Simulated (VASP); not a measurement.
Input of a VASP 6.6.1 run:

Contents of INCAR:

```
SYSTEM = Be3Cd2O3
PREC     = Accurate       ! precision mode
ENCUT    = 600            ! plane-wave cutoff, eV
EDIFF    = 1E-7           ! SCF threshold, eV
ISMEAR   = 0              ! smearing method
SIGMA    = 0.1            ! smearing width, eV
LREAL    = .False.        ! projectors in reciprocal space
LASPH    = .True.         ! aspherical terms in the spheres
NELM     = 120            ! most SCF steps
ALGO     = Normal         ! electronic algorithm
ISIF     = 3              ! what is computed and relaxed
LWAVE    = .False.        ! write WAVECAR
LCHARG   = .False.        ! write CHGCAR
GGA      = PE             ! functional
IBRION   = 2              ! ionic algorithm
NSW      = 100            ! ionic steps
EDIFFG   = -0.01          ! ionic threshold
GGA_COMPAT= .False.      
NELMIN   = 4
```

File KPOINTS:

```
regular mesh
0
Gamma
  12 12 2
  0 0 0
```

The input POSCAR:

```
Be3Cd2O3
1.0
    2.7609985840      0.0000000000      0.0000000000
   -1.3804992920      2.3910949136      0.0000000000
    0.0000000000      0.0000000000     17.6919893671
Be Cd O
3 2 3
Direct
    0.3333333333      0.6666666667      0.4348440325
    0.6666666667      0.3333333333      0.5653372265
    0.3333333333      0.6666666667      0.9999603756
    0.0000000000      0.0000000000      0.2119191145
    0.0000000000      0.0000000000      0.7878967918
    0.6666666667      0.3333333333      0.4316753448
    0.3333333333      0.6666666667      0.5684727866
    0.6666666667      0.3333333333      0.9998943276
```

Potentials or basis: VASP PAW PBE potentials, release 64 (Be, Cd, O).

Command:

```console
$ cat potpaw_PBE.64/Be/POTCAR potpaw_PBE.64/Cd/POTCAR potpaw_PBE.64/O/POTCAR > POTCAR
$ mpirun -np 1 vasp_std > vasp.out
```

Estimate the relaxed volume.

15.87 Å³/atom.

Estimate the space group after relaxing (to 0.1 Å).

P3m1 (No. 156).

Step by step:
| step | energy change (eV) | largest force (eV/Å) | pressure (GPa) | volume (Å³) |
| --- | --- | --- | --- | --- |
| 1 | 0.0000 | 0.0377 | -0.84 | 116.80 |
| 2 | -0.0037 | 0.0290 | 0.99 | 115.51 |
| 3 | -0.0054 | 0.0265 | 0.32 | 115.97 |
| 4 | -0.0069 | 0.0201 | 0.31 | 116.29 |
| 5 | -0.0112 | 0.0229 | 0.28 | 117.28 |
| 6 | -0.0177 | 0.0807 | 0.25 | 119.25 |
| 7 | -0.0231 | 0.2116 | 0.27 | 123.17 |
| 8 | -0.0248 | 0.1813 | 0.19 | 123.64 |
| 9 | -0.0284 | 0.0910 | -0.02 | 125.04 |
| 10 | -0.0291 | 0.0921 | -0.41 | 127.86 |
| 11 | -0.0298 | 0.0264 | -0.25 | 126.68 |
| 12 | -0.0303 | 0.0346 | -0.03 | 126.80 |
| 13 | -0.0303 | 0.0369 | 0.03 | 126.84 |
| 14 | -0.0304 | 0.0204 | 0.04 | 126.89 |
| 15 | -0.0305 | 0.0038 | 0.06 | 126.94 |

Time and hardware: the PBE cell relaxation behind this (8 atoms in its input) took 33 min on one MPI rank of virtual AMD Turin. The host was shared with other jobs.
